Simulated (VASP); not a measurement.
# Si2C3 (P4/mbm) in VASP: further runs, part 2 of 2

VASP 6.6.1.

### 3 Single point, PBE

This run uses another cell than the first one, of 9.10 Å³/atom.

Input file INCAR:

```
SYSTEM = Si2C3
PREC = Accurate ; ENCUT = 520
EDIFF = 1E-7 ; ISMEAR = 0
SIGMA = 0.1 ; LREAL = .False.
LASPH = .True. ; NELM = 100
ALGO = Normal ; ISIF = 2
LWAVE = .False. ; LCHARG = .True.
GGA = PE ; LELF = .True.
LVHAR = .True. ; NBANDS = 31
```

Input file KPOINTS:

```
regular mesh
0
Gamma
  8 8 12
  0 0 0
```

Input file POSCAR:

```
Si2C3
1.0
    5.5822385174      0.0000000000      0.0000000000
    0.0000000000      5.5822385174      0.0000000000
    0.0000000000      0.0000000000      2.9212941298
Si C
4 6
Direct
    0.1668609282      0.6668609282      0.0000000000
    0.3331390718      0.1668609282      0.0000000000
    0.6668609282      0.8331390718      0.0000000000
    0.8331390718      0.3331390718      0.0000000000
    0.1772636789      0.3227363211      0.5000000000
    0.3227363211      0.8227363211      0.5000000000
    0.8227363211      0.6772636789      0.5000000000
    0.6772636789      0.1772636789      0.5000000000
    0.0000000000      0.0000000000      0.0000000000
    0.5000000000      0.5000000000      0.0000000000
```

Potentials or basis: VASP PAW PBE potentials, release 64 (Si, C).

Launch:

```sh
$ cat potpaw_PBE.64/Si/POTCAR potpaw_PBE.64/C/POTCAR > POTCAR
$ mpirun -np 1 vasp_std > vasp.out
```

OUTCAR:

```text
SYSTEM = Si2C3
   PREC = Accurate
   ENCUT = 520
   EDIFF = 1E-7
   ISMEAR = 0
   LREAL = .False.
   LASPH = .True.
   NELM = 100
   ISIF = 2
   GGA = PE

 ion  position               nearest neighbor table
   1  0.167  0.667  0.000-   6 1.91   6 1.91  10 2.08   9 2.08   7 2.41   5 2.41   5 2.41   7 2.41
                             4 2.63   3 2.94   2 2.94   2 2.94   3 2.94
   2  0.333  0.167  0.000-   5 1.91   5 1.91  10 2.08   9 2.08   8 2.41   6 2.41   6 2.41   8 2.41
                             3 2.63   1 2.94   4 2.94   1 2.94   4 2.94
   3  0.667  0.833  0.000-   7 1.91   7 1.91  10 2.08   9 2.08   8 2.41   6 2.41   6 2.41   8 2.41
[... 1046 lines left out ...]
  external PRESSURE =       1.1312368 kB  Pullay stress =       0.0000000 kB

 VOLUME and BASIS-vectors are now :
 -----------------------------------------------------------------------------
  energy-cutoff  :      520.00
  volume of cell :       91.03
      direct lattice vectors                 reciprocal lattice vectors
     5.582238517  0.000000000  0.000000000     0.179139604  0.000000000  0.000000000
     0.000000000  5.582238517  0.000000000     0.000000000  0.179139604  0.000000000
     0.000000000  0.000000000  2.921294130     0.000000000  0.000000000  0.342314042

 POSITION                                       TOTAL-FORCE (eV/Angst)
 -----------------------------------------------------------------------------------
      0.93146      3.72258      0.00000        -0.013253     -0.013253      0.000000
      1.85966      0.93146      0.00000         0.013253     -0.013253      0.000000
      3.72258      4.65078      0.00000        -0.013253      0.013253     -0.000000
      4.65078      1.85966      0.00000         0.013253      0.013253     -0.000000
      0.98953      1.80159      1.46065        -0.004886      0.004886      0.000000
      1.80159      4.59271      1.46065         0.004886      0.004886      0.000000
      4.59271      3.78065      1.46065         0.004886     -0.004886     -0.000000
      3.78065      0.98953      1.46065        -0.004886     -0.004886      0.000000
      0.00000      0.00000      0.00000         0.000000      0.000000      0.000000
      2.79112      2.79112      0.00000         0.000000      0.000000      0.000000
 -----------------------------------------------------------------------------------
    total drift:                               -0.000000     -0.000000     -0.000000

  FREE ENERGIE OF THE ION-ELECTRON SYSTEM (eV)
  ---------------------------------------------------
  free  energy   TOTEN  =       -57.7471784920 eV

  energy  without entropy=      -57.7303091438  energy(sigma->0) =      -57.73874382
```

stdout:

```text
POSCAR found type information on POSCAR SiC
 POSCAR found :  2 types and      10 ions
 scaLAPACK will be used
 LDA part: xc-table for (Slater+PW92), standard interpolation
 POSCAR, INCAR and KPOINTS ok, starting setup
 FFT: planning ... GRIDC
 FFT: planning ... GRID_SOFT
 FFT: planning ... GRID
 WAVECAR not read
 entering main loop
```

Wall time 2.5 min (1 thread of Intel Xeon 6975P-C (Granite Rapids), shared host); peak memory 0.33 GiB.

Results:

- Free energy: -57.7472 eV
- Pressure: 0.1 GPa
- Largest force: 0.019 eV/Å
- Band gap on the k mesh: zero (bands 20 and 21 overlap by 2.32 eV)

Forces on the atoms (eV/Å):
```
Si  -0.013 -0.013  0.000
Si   0.013 -0.013  0.000
Si  -0.013  0.013  0.000
Si   0.013  0.013  0.000
C   -0.005  0.005  0.000
C    0.005  0.005  0.000
C    0.005 -0.005  0.000
C   -0.005 -0.005  0.000
C    0.000  0.000  0.000
C    0.000  0.000  0.000
```

### 4 Relaxation of cell and atoms, PBE

This run uses another cell than the first one, of 9.08 Å³/atom.

Input file INCAR:

```
SYSTEM = Si2C3
ALGO = Normal
EDIFF = 1E-6
EDIFFG = -0.01
ENCUT = 600
GGA = PE
IBRION = 2
ISIF = 3
ISMEAR = 0
LASPH = .True.
LCHARG = .False.
LREAL = .False.
LWAVE = .False.
NELM = 80
NSW = 100
PREC = Accurate
SIGMA = 0.1
```

Input file KPOINTS:

```
k-points
0
Gamma
  8 8 12
  0 0 0
```

Input file POSCAR:

```
Si2C3
1.0
    5.5873063297      0.0000000000      0.0000000000
    0.0000000000      5.5873063297      0.0000000000
    0.0000000000      0.0000000000      2.9098008960
Si C
4 6
Direct
    0.1649041807      0.6649041807      0.0000000000
    0.3350958193      0.1649041807      0.0000000000
    0.6649041807      0.8350958193      0.0000000000
    0.8350958193      0.3350958193      0.0000000000
    0.1789722944      0.3210277056      0.5000000000
    0.3210277056      0.8210277056      0.5000000000
    0.8210277056      0.6789722944      0.5000000000
    0.6789722944      0.1789722944      0.5000000000
    0.0000000000      0.0000000000      0.0000000000
    0.5000000000      0.5000000000      0.0000000000
```

Launch:

```sh
$ cat potpaw_PBE.64/Si/POTCAR potpaw_PBE.64/C/POTCAR > POTCAR
$ mpirun -np 1 vasp_std > vasp.out
```

It took 6.6 min on 1 thread of Intel Xeon 6975P-C (Granite Rapids), shared host; peak memory 0.37 GiB.

Results (log left out):

| Item | Value |
| --- | --- |
| Free energy | -57.7510 eV |
| Relaxed volume | 9.11 Å³/atom |
| Relaxed cell | a = 5.580 Å, b = 5.580 Å, c = 2.926 Å, α = 90.00°, β = 90.00°, γ = 90.00° |
| Space group after relaxing (to 0.1 Å) | P4/mbm (No. 127) |
| Energy gained by relaxing | 0.4 meV/atom |
| Ionic steps | 7 |
| Pressure after relaxing | 0.0 GPa |
| Largest force after relaxing | 0.006 eV/Å |
| Band gap on the k mesh | zero (bands 20 and 21 overlap by 2.35 eV) |

Forces on the atoms (eV/Å):
```
Si   0.002  0.002  0.000
Si  -0.002  0.002  0.000
Si   0.002 -0.002  0.000
Si  -0.002 -0.002  0.000
C   -0.004  0.004  0.000
C    0.004  0.004  0.000
C    0.004 -0.004  0.000
C   -0.004 -0.004  0.000
C    0.000  0.000  0.000
C    0.000  0.000  0.000
```

Step by step:
```csv
step,energy change (eV),largest force (eV/Å),pressure (GPa),volume (Å³)
1,0.0000,0.0548,0.24,90.84
2,-0.0025,0.0672,-0.33,91.01
3,-0.0026,0.0596,-0.26,90.99
4,-0.0031,0.0230,0.22,90.83
5,-0.0031,0.0243,0.21,90.84
6,-0.0034,0.0156,0.13,90.94
7,-0.0036,0.0062,-0.01,91.11
```

Final structure:
```
CELL_PARAMETERS angstrom
5.57966 0.00000 0.00000
0.00000 5.57966 0.00000
0.00000 0.00000 2.92643
ATOMIC_POSITIONS crystal
Si 0.16601 0.66601 0.00000
Si 0.33399 0.16601 0.00000
Si 0.66601 0.83399 0.00000
Si 0.83399 0.33399 0.00000
C 0.17867 0.32133 0.50000
C 0.32133 0.82133 0.50000
C 0.82133 0.67867 0.50000
C 0.67867 0.17867 0.50000
C 0.00000 0.00000 0.00000
C 0.50000 0.50000 0.00000
```

Levels at points of the mesh, in eV from the Fermi level:
| k point | band 16 | band 17 | band 18 | band 19 | band 20 | band 21 | band 22 | band 23 | band 24 | band 25 |
| --- | --- | --- | --- | --- | --- | --- | --- | --- | --- | --- |
| (0.00, 0.00, 0.00) | -1.10 | -1.10 | -0.89 | -0.23 | -0.01 | 0.50 | 1.77 | 1.77 | 1.95 | 2.68 |
| (0.50, 0.00, 0.00) | -1.58 | -1.25 | -1.25 | 0.04 | 0.04 | 1.60 | 1.60 | 1.74 | 1.74 | 2.98 |
| (0.50, 0.50, 0.00) | -2.23 | -1.59 | -1.59 | -0.54 | -0.54 | 2.17 | 2.17 | 2.96 | 2.96 | 3.17 |
| (0.00, 0.00, 0.50) | -4.11 | -4.11 | -2.68 | 0.22 | 0.74 | 0.74 | 0.90 | 0.90 | 1.34 | 1.48 |
| (0.50, 0.00, 0.50) | -3.62 | -1.53 | -1.53 | -1.34 | -1.34 | -0.78 | -0.78 | 0.33 | 0.33 | 1.88 |
| (0.50, 0.50, 0.50) | -3.69 | -2.51 | -2.51 | -2.08 | -2.08 | -1.61 | -1.61 | 0.03 | 0.03 | 1.62 |

### 5 Overview

```csv
task,cell,k mesh,cutoff (eV),gap on the mesh (eV),pressure (GPa),largest force (eV/Å)
single point,"a = 6.550, b = 6.550, c = 3.671 Å, 10 atoms, atomic positions A",4 × 4 × 6,520,none,-18.7,6.69
single point,"a = 5.582, b = 5.582, c = 2.921 Å, 10 atoms, atomic positions B",8 × 8 × 12,520,none,0.1,0.02
relaxation of cell and atoms,"relaxed from a = 5.587, b = 5.587, c = 2.910 Å, 10 atoms, atomic positions C",8 × 8 × 12,600,none,0.0,0.01
```

Alike in all rows: level PBE; potentials or basis VASP PAW PBE potentials, release 64 (Si, C); no spin polarisation; smearing gaussian 0.1 eV.

Caveats: the stress differs along the axes, from -27 to -15 GPa (at least some runs); semilocal functionals underestimate gaps, and a narrow one can read as zero (at least some runs); forces of over 1 eV/Å act on the atoms, so gaps and moduli don't describe the material at rest (at least some runs).

Total energies depend on the potentials used, so only differences within one code and one set of settings carry meaning.
